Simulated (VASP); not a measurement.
# Ge2Pt3 (P4mm) in VASP: a series of runs

The runs below take Ge2Pt3 through relaxation of cell and atoms, single point, with PBE.

All numbers are computed with VASP 6.6.1; they aren't measurements. Logs are shortened: lines on timing, memory, paths and dates and some standing lists are left out, and cuts for length are marked.

### Step 1. The cell of the first run

Symmetry: P4mm, No. 99, tetragonal system. The conventional cell has a = 3.772 Å, b = 3.772 Å, c = 5.555 Å, α = 90.00°, β = 90.00°, γ = 90.00°. Ge (site symmetry 4mm) has 6 Pt at 2.42 to 3.06 Å within 3.2 Å. Ge (site symmetry 4mm) has 8 Pt at 2.50 to 2.67 Å within 3.3 Å. Within 3.2 Å of Pt (site symmetry 2mm) lie 4 Ge at 2.42 to 2.50 Å and 6 Pt at 2.44 to 2.67 Å. Pt (site symmetry 4mm) has 4 Pt at 2.44 Å and 6 Ge at 2.49 to 3.06 Å within 3.2 Å.

The cell was built from a structure type or drawn by symmetry, and may not be a known phase.

### Step 2. Relaxation of cell and atoms, PBE

INCAR reads:

```
SYSTEM = Ge2Pt3
PREC     = Accurate       ! precision mode
ENCUT    = 600            ! plane-wave cutoff, eV
EDIFF    = 1E-7           ! SCF threshold, eV
ISMEAR   = 0              ! smearing method
SIGMA    = 0.1            ! smearing width, eV
LREAL    = .False.        ! projectors in reciprocal space
LASPH    = .True.         ! aspherical terms in the spheres
NELM     = 100            ! most SCF steps
ALGO     = Normal         ! electronic algorithm
ISIF     = 3              ! what is computed and relaxed
LWAVE    = .False.        ! write WAVECAR
LCHARG   = .False.        ! write CHGCAR
GGA      = PE             ! functional
IBRION   = 2              ! ionic algorithm
NSW      = 90             ! ionic steps
EDIFFG   = -0.04          ! ionic threshold
```

KPOINTS reads:

```
Automatic mesh
0
Gamma
  4 4 4
  0 0 0
```

POSCAR reads:

```
Ge2Pt3
1.0
    3.7716250500      0.0000000000      0.0000000000
    0.0000000000      3.7716250500      0.0000000000
    0.0000000000      0.0000000000      5.5551467200
Ge Pt
2 3
Direct
    0.0000000000      0.0000000000      0.7211286400
    0.5000000000      0.5000000000      0.2898103300
    0.5000000000      0.0000000000      0.9934612500
    0.0000000000      0.5000000000      0.9934612500
    0.0000000000      0.0000000000      0.2721384500
```

Potentials or basis: VASP PAW PBE potentials, release 64 (Ge_d, Pt).

Command:

```
cat potpaw_PBE.64/Ge_d/POTCAR potpaw_PBE.64/Pt/POTCAR > POTCAR
mpirun -np 1 vasp_std > vasp.out
```

OUTCAR:

```text
SYSTEM = Ge2Pt3
   PREC = Accurate
   ENCUT = 600
   EDIFF = 1E-7
   ISMEAR = 0
   LREAL = .False.
   LASPH = .True.
   NELM = 100
   ISIF = 3
   GGA = PE
   IBRION = 2
   NSW = 90
   EDIFFG = -0.04

 ion  position               nearest neighbor table
   1  0.000  0.000  0.721-   3 2.42   4 2.42   4 2.42   3 2.42   5 2.49   5 3.06
   2  0.500  0.500  0.290-   3 2.50   4 2.50   3 2.50   4 2.50   5 2.67   5 2.67   5 2.67   5 2.67

   3  0.500  0.000  0.993-   1 2.42   1 2.42   5 2.44   5 2.44   2 2.50   2 2.50   4 2.67   4 2.67
                             4 2.67   4 2.67
   4  0.000  0.500  0.993-   1 2.42   1 2.42   5 2.44   5 2.44   2 2.50   2 2.50   3 2.67   3 2.67
                             3 2.67   3 2.67
   5  0.000  0.000  0.272-   3 2.44   4 2.44   4 2.44   3 2.44   1 2.49   2 2.67   2 2.67   2 2.67
                             2 2.67   1 3.06

  LATTYP: Found a simple tetragonal cell.
 ALAT       =     3.7716250500
 C/A-ratio  =     1.4728788377

  Lattice vectors:

 A1 = (   3.7716250500,   0.0000000000,   0.0000000000)
 A2 = (   0.0000000000,   3.7716250500,   0.0000000000)
 A3 = (   0.0000000000,   0.0000000000,   5.5551467200)

Analysis of symmetry for initial positions (statically):
=====================================================================
 Subroutine PRICEL returns:
 Original cell was already a primitive cell.

 Routine SETGRP: Setting up the symmetry group for a
 simple tetragonal supercell.

 Subroutine GETGRP returns: Found  8 space group operations
 (whereof  8 operations were pure point group operations)
 out of a pool of 16 trial point group operations.

The static configuration has the point symmetry C_4v.

Analysis of symmetry for dynamics (positions and initial velocities):
=====================================================================
 Subroutine PRICEL returns:
 Original cell was already a primitive cell.

 Routine SETGRP: Setting up the symmetry group for a
 simple tetragonal supercell.

 Subroutine GETGRP returns: Found  8 space group operations
 (whereof  8 operations were pure point group operations)
 out of a pool of 16 trial point group operations.

The dynamic configuration has the point symmetry C_4v.

 Subroutine INISYM returns: Found  8 space group operations
 (whereof  8 operations are pure point group operations),
 and found     1 'primitive' translations

----------------------------------------------------------------------------------------

                                     Primitive cell

  volume of cell :      79.0228

  direct lattice vectors                    reciprocal lattice vectors
     3.771625050  0.000000000  0.000000000     0.265137702  0.000000000  0.000000000
     0.000000000  3.771625050  0.000000000     0.000000000  0.265137702  0.000000000
     0.000000000  0.000000000  5.555146720     0.000000000  0.000000000  0.180013247

  length of vectors
     3.771625050  3.771625050  5.555146720     0.265137702  0.265137702  0.180013247

  position of ions in fractional coordinates (direct lattice)
     0.000000000  0.000000000  0.721128640
     0.500000000  0.500000000  0.289810330
     0.500000000  0.000000000  0.993461250
     0.000000000  0.500000000  0.993461250
     0.000000000  0.000000000  0.272138450

  ion indices of the primitive-cell ions
   primitive index   ion index
                 1           1
                 2           2
                 3           3
                 4           4
                 5           5

----------------------------------------------------------------------------------------

 KPOINTS: Automatic mesh

Automatic generation of k-mesh.
 Grid dimensions read from file:
 generate k-points for:    4    4    4

 Generating k-lattice:

  Cartesian coordinates                     Fractional coordinates (reciprocal lattice)
     0.066284426  0.000000000  0.000000000     0.250000000  0.000000000  0.000000000
     0.000000000  0.066284426  0.000000000     0.000000000  0.250000000  0.000000000
     0.000000000  0.000000000  0.045003312     0.000000000  0.000000000  0.250000000

  Length of vectors
     0.066284426  0.066284426  0.045003312

  Shift w.r.t. Gamma in fractional coordinates (k-lattice)
     0.000000000  0.000000000  0.000000000

 Subroutine IBZKPT returns following result:
 ===========================================

 Found     18 irreducible k-points:

 Following reciprocal coordinates:
            Coordinates               Weight
  0.000000  0.000000  0.000000      1.000000
  0.250000  0.000000  0.000000      4.000000
  0.500000  0.000000  0.000000      2.000000
  0.250000  0.250000  0.000000      4.000000
  0.500000  0.250000  0.000000      4.000000
  0.500000  0.500000  0.000000      1.000000
[... 10 lines left out ...]
  0.500000  0.250000  0.500000      4.000000
  0.500000  0.500000  0.500000      1.000000
   k-points           NKPTS =     18   k-points in BZ     NKDIM =     18   number of bands    NBANDS=     34
   number of dos      NEDOS =    301   number of ions     NIONS =      5
   total plane-waves  NPLWV =  43200
   dimension x,y,z NGX =    30 NGY =   30 NGZ =   48
   dimension x,y,z NGXF=    60 NGYF=   60 NGZF=   96
   ions per type =               2   3
   NGX,Y,Z   is equivalent  to a cutoff of  13.22, 13.22, 14.36 a.u.
   NGXF,Y,Z  is equivalent  to a cutoff of  26.45, 26.45, 28.73 a.u.
 SYSTEM =  Ge2Pt3
   PREC   = accura    normal or accurate (medium, high low for compatibility)
   ISTART =      0    job   : 0-new  1-cont  2-samecut
   ICHARG =      2    charge: 1-file 2-atom 10-const
   ISPIN  =      1    spin polarized calculation?
   LNONCOLLINEAR =      F non collinear calculations
   LSORBIT =      F    spin-orbit coupling
   LASPH  =      T    aspherical Exc in radial PAW
   ENCUT  =  600.0 eV  44.10 Ry    6.64 a.u.   7.53  7.53 11.10*2*pi/ulx,y,z
   NELM   =    100;   NELMIN=  2; NELMDL= -5     # of ELM steps
   EDIFF  = 0.1E-06   stopping-criterion for ELM
   LREAL  =      F    real-space projection
   EDIFFG = -.4E-01   stopping-criterion for IOM
   NSW    =     90    number of steps for IOM
   IBRION =      2    ionic relax: 0-MD 1-quasi-New 2-CG
   NFREE  =      1    steps in history (QN), initial steepest desc. (CG)
   ISIF   =      3    stress and relaxation
   ISYM   =      2    0-nonsym 1-usesym 2-fastsym
   POTIM  = 0.5000    time-step for ionic-motion
   TEBEG  =    0.0;   TEEND  =   0.0 temperature during run
   PSTRESS=    0.0 pullay stress
   NELECT =      58.0000    total number of electrons
   NUPDOWN=      -1.0000    fix difference up-down
   EMIN   =  10.00;   EMAX   =-10.00  energy-range for DOS
   EFERMI =   0.00;   METHOD = LEGACY
   ISMEAR =     0;   SIGMA  =   0.10  broadening in eV -4-tet -1-fermi 0-gaus
   EFERMI_NEDOS =   21; number of points for ismear=-14 and -15
   IALGO  =     38    algorithm
   IMIX   =      4    mixing-type and parameters
     AMIX     =   0.40;   BMIX     =  1.00
     AMIX_MAG =   1.60;   BMIX_MAG =  1.00
  volume/ion in A,a.u.               =      15.80       106.65
  Fermi-wavevector in a.u.,A,eV,Ry     =   1.476726  2.790608 29.670500  2.180720
  Thomas-Fermi vector in A             =   2.591218
   LORBIT       =      0    0 simple, 1 ext, 2 COOP (PROOUT), +10 PAW based schemes
   GGA     = PE    functional components
   LHFCALC =     F    Hartree Fock is set to
   AEXX    =    0.0000 exact exchange contribution
   IVDW    =     0    specifies the selected vdW correction
   LEPSILON=     F    determine dielectric tensor
   LRPA    =     F    only Hartree local field effects (RPA)
 conjugate gradient relaxation of ions
 non-spin polarized calculation
 Gauss-broadening in eV      SIGMA  =   0.10
  energy-cutoff  :      600.00
  volume of cell :       79.02
 maximum number of plane-waves:      2663
   NGX = 15   NGY = 15   NGZ = 23

--------------------------------------- Ionic step        1  -------------------------------------------

 number of electron      57.9999991 magnetization

 Free energy of the ion-electron system (eV)
  ---------------------------------------------------
  ext. energy  EPLUGINS =         0.00000000
  ---------------------------------------------------
  free energy    TOTEN  =       -25.57415104 eV

  energy without entropy =      -25.56761394  energy(sigma->0) =      -25.57088249

 E-fermi :  10.2182     XC(G=0): -12.4386

 val. band max:       10.1598400537   @ k =   0.2500   0.2500   0.2500
 cond. band min:      10.5375382978   @ k =   0.0000   0.0000   0.5000
 fundamental gap:      0.3776982441
 Fermi energy:        10.2182208941

 k-point     1 :       0.0000    0.0000    0.0000
  band No.  band energies     occupation
      1     -14.9778      2.00000
      2     -14.9778      2.00000
      3     -14.9770      2.00000
      4     -14.9770      2.00000
      5     -14.9740      2.00000
      6     -14.4706      2.00000
[... 691 lines left out ...]
  energy  without entropy=      -25.5676139411  energy(sigma->0) =      -25.57088249

--------------------------------------- Ionic step        2  -------------------------------------------

 number of electron      57.9999922 magnetization

 E-fermi :   2.4157     XC(G=0):  -9.1040

 val. band max:        2.3756072204   @ k =   0.2500   0.0000   0.5000
 cond. band min:       2.4188064199   @ k =   0.5000   0.2500   0.0000
 fundamental gap:      0.0431991994
 Fermi energy:         2.4156882147

 k-point     1 :       0.0000    0.0000    0.0000
  band No.  band energies     occupation
      1     -22.9124      2.00000
      2     -22.9026      2.00000
      3     -22.9026      2.00000
      4     -22.8753      2.00000
      5     -22.8746      2.00000
      6     -22.1509      2.00000
[... 691 lines left out ...]
  energy  without entropy=      -22.1412954079  energy(sigma->0) =      -22.14910541

--------------------------------------- Ionic step        3  -------------------------------------------

 number of electron      57.9999989 magnetization

 E-fermi :   4.1236     XC(G=0): -10.0413

 val. band max:        4.1210904894   @ k =   0.0000   0.0000   0.5000
 cond. band min:       4.1252389933   @ k =   0.0000   0.0000   0.0000
 fundamental gap:      0.0041485039
 Fermi energy:         4.1235602021

 k-point     1 :       0.0000    0.0000    0.0000
  band No.  band energies     occupation
      1     -20.9263      2.00000
      2     -20.9180      2.00000
      3     -20.9180      2.00000
      4     -20.8965      2.00000
      5     -20.8961      2.00000
      6     -20.4657      2.00000
[... 687 lines left out ...]
  FREE ENERGIE OF THE ION-ELECTRON SYSTEM (eV)
  ---------------------------------------------------
  free  energy   TOTEN  =       -25.5898285878 eV

  energy  without entropy=      -25.5718271746  energy(sigma->0) =      -25.58082788

[... ionic steps 4 to 15 ...]

--------------------------------------- Ionic step       16  -------------------------------------------

 number of electron      57.9999999 magnetization

------------------------ aborting loop because EDIFF is reached ----------------------------------------

  FORCE on cell =-STRESS in cart. coord.  units (eV):
  Direction    XX          YY          ZZ          XY          YZ          ZX
  --------------------------------------------------------------------------------------
  -------------------------------------------------------------------------------------
  Total       -0.6475449     -0.6475449     -0.7038287      0.0000000      0.0000000      0.0000000
  in kB      -11.0562161    -11.0562161    -12.0172089      0.0000000      0.0000000      0.0000000
  external PRESSURE =     -11.3765470 kB  Pullay stress =       0.0000000 kB
[... 63 lines left out ...]
  energy  without entropy=      -29.1737449289  energy(sigma->0) =      -29.17696953

--------------------------------------- Ionic step       18  -------------------------------------------

 number of electron      57.9999993 magnetization

 Free energy of the ion-electron system (eV)
  ---------------------------------------------------
  ext. energy  EPLUGINS =         0.00000000
  ---------------------------------------------------
  free energy    TOTEN  =       -29.18035023 eV

  energy without entropy =      -29.17386172  energy(sigma->0) =      -29.17710597

 E-fermi :   7.7366     XC(G=0): -11.5625

 val. band max:        7.6795450941   @ k =   0.0000   0.0000   0.0000
 cond. band min:       7.7480118597   @ k =   0.5000   0.2500   0.0000
 fundamental gap:      0.0684667656
 Fermi energy:         7.7365566096

 k-point     1 :       0.0000    0.0000    0.0000
  band No.  band energies     occupation
      1     -17.3431      2.00000
      2     -17.3356      2.00000
      3     -17.3356      2.00000
      4     -17.3208      2.00000
      5     -17.3181      2.00000
      6     -16.9130      2.00000
[... 687 lines left out ...]
  FREE ENERGIE OF THE ION-ELECTRON SYSTEM (eV)
  ---------------------------------------------------
  free  energy   TOTEN  =       -29.1803502311 eV

  energy  without entropy=      -29.1738617176  energy(sigma->0) =      -29.17710597

 reached required accuracy - stopping structural energy minimisation
```

Wall time 15 min (1 thread of Intel Xeon Platinum 8488C (Sapphire Rapids), shared host); peak memory 0.23 GiB.

What came out:

- Free energy: -29.1804 eV
- Relaxed volume: 18.63 Å³/atom
- Relaxed cell: a = 3.844 Å, b = 3.844 Å, c = 6.302 Å, α = 90.00°, β = 90.00°, γ = 90.00°
- Space group after relaxing (to 0.1 Å): P4mm (No. 99)
- Pressure after relaxing: 0.0 GPa
- Largest force after relaxing: 0.023 eV/Å
- Band gap on the k mesh: zero (bands 29 and 30 overlap by 2.41 eV)

Forces on the atoms (eV/Å):
```
Ge   0.000  0.000 -0.023
Ge   0.000  0.000 -0.004
Pt   0.000  0.000  0.012
Pt   0.000  0.000  0.012
Pt   0.000  0.000  0.002
```

Stress tensor (GPa, compression positive):
```
 0.05  0.00  0.00
 0.00  0.05  0.00
 0.00  0.00 -0.07
```

Final structure:
```
Ge Pt
1.0
     3.84443    0.00000    0.00000
     0.00000    3.84443    0.00000
     0.00000    0.00000    6.30209
Ge Pt
2 3
Direct
  0.00000 0.00000 0.71624
  0.50000 0.50000 0.27122
  0.50000 0.00000 0.97464
  0.00000 0.50000 0.97464
  0.00000 0.00000 0.33326
```

Levels at points of the mesh, in eV from the Fermi level:
```csv
k point,band 25,band 26,band 27,band 28,band 29,band 30,band 31,band 32,band 33,band 34
"(0.00, 0.00, 0.00)",-2.24,-1.86,-1.02,-0.06,-0.06,0.45,1.83,2.88,3.81,3.81
"(0.50, 0.00, 0.00)",-2.74,-2.36,-2.07,-1.92,-1.63,0.03,1.66,3.12,4.71,5.08
"(0.50, 0.50, 0.00)",-1.83,-1.74,-1.58,-1.32,-0.90,-0.90,0.46,1.19,1.19,2.42
"(0.00, 0.00, 0.50)",-2.02,-1.04,-1.02,0.45,0.85,0.86,0.86,3.09,3.09,3.60
"(0.50, 0.00, 0.50)",-2.70,-2.59,-2.31,-1.95,-1.59,1.96,3.11,3.40,3.78,4.23
"(0.50, 0.50, 0.50)",-2.21,-2.21,-2.08,-1.74,-1.58,-1.56,0.14,1.49,1.49,5.02
```

Caveat: the k points lie up to 0.41 Å⁻¹ apart in the final cell, too coarse for converged energies and pressures of a metal; the volume moved by over 15 % at a fixed basis, so the end points are rough; spin-orbit coupling is left out, which moves the levels of the heavy elements.

### Step 3. Single point, PBE

This run uses another cell than the first one, of 18.60 Å³/atom.

INCAR reads:

```
SYSTEM = Ge2Pt3
  PREC = Accurate
  ENCUT = 520
  EDIFF = 1E-7
  ISMEAR = 0
  SIGMA = 0.1
  LREAL = .FALSE.
  LASPH = .TRUE.
  NELM = 100
  ALGO = Fast
  ISIF = 2
  LWAVE = .FALSE.
  LCHARG = .FALSE.
  GGA = PE
  NBANDS = 37
```

KPOINTS reads:

```
regular mesh
0
G
  10 10 6
  0 0 0
```

POSCAR reads:

```
Ge2Pt3
1.0
    3.8579893467      0.0000000000      0.0000000000
    0.0000000000      3.8579893467      0.0000000000
    0.0000000000      0.0000000000      6.2466201973
Ge Pt
2 3
Direct
    0.0000000000      0.0000000000      0.7158677383
    0.5000000000      0.5000000000      0.2744416774
    0.5000000000      0.0000000000      0.9745042637
    0.0000000000      0.5000000000      0.9745042637
    0.0000000000      0.0000000000      0.3306819768
```

Potentials or basis: VASP PAW PBE potentials, release 64 (Ge_d, Pt).

Command:

```
cat potpaw_PBE.64/Ge_d/POTCAR potpaw_PBE.64/Pt/POTCAR > POTCAR
mpirun -np 1 vasp_std > vasp.out
```

Run time: 5.1 min. Hardware: 1 thread of Intel Xeon Platinum 8488C (Sapphire Rapids), shared host; peak memory 0.37 GiB.

Results (log left out):

```yaml
Free_energy: -29.1655 eV
Pressure: 0.0 GPa
Largest_force: 0.013 eV/Å
Band_gap_on_the_k_mesh: zero (bands 29 and 30 overlap by 2.34 eV)
```

Forces on the atoms (eV/Å):
```
Ge   0.000  0.000 -0.009
Ge   0.000  0.000  0.012
Pt   0.000  0.000  0.005
Pt   0.000  0.000  0.005
Pt   0.000  0.000 -0.013
```

Stress tensor (GPa, compression positive):
```
-0.08  0.00  0.00
 0.00 -0.08  0.00
 0.00  0.00  0.01
```

Levels at points of the mesh, in eV from the Fermi level:
| k point | band 26 | band 27 | band 28 | band 29 | band 30 | band 31 | band 32 | band 33 |
| --- | --- | --- | --- | --- | --- | --- | --- | --- |
| (0.00, 0.00, 0.00) | -1.55 | -0.77 | 0.16 | 0.16 | 0.68 | 2.03 | 3.12 | 4.08 |
| (0.50, 0.00, 0.00) | -2.11 | -1.74 | -1.63 | -1.32 | 0.35 | 1.95 | 3.33 | 4.96 |
| (0.50, 0.50, 0.00) | -1.47 | -1.30 | -1.08 | -0.62 | -0.62 | 0.66 | 1.43 | 1.43 |
| (0.00, 0.00, 0.50) | -0.77 | -0.67 | 0.68 | 1.05 | 1.11 | 1.11 | 3.38 | 3.38 |
| (0.50, 0.00, 0.50) | -2.29 | -2.04 | -1.68 | -1.29 | 2.29 | 3.48 | 3.76 | 4.05 |
| (0.50, 0.50, 0.50) | -1.94 | -1.77 | -1.47 | -1.34 | -1.28 | 0.31 | 1.72 | 1.72 |

Caveat: spin-orbit coupling is left out, which moves the levels of the heavy elements.
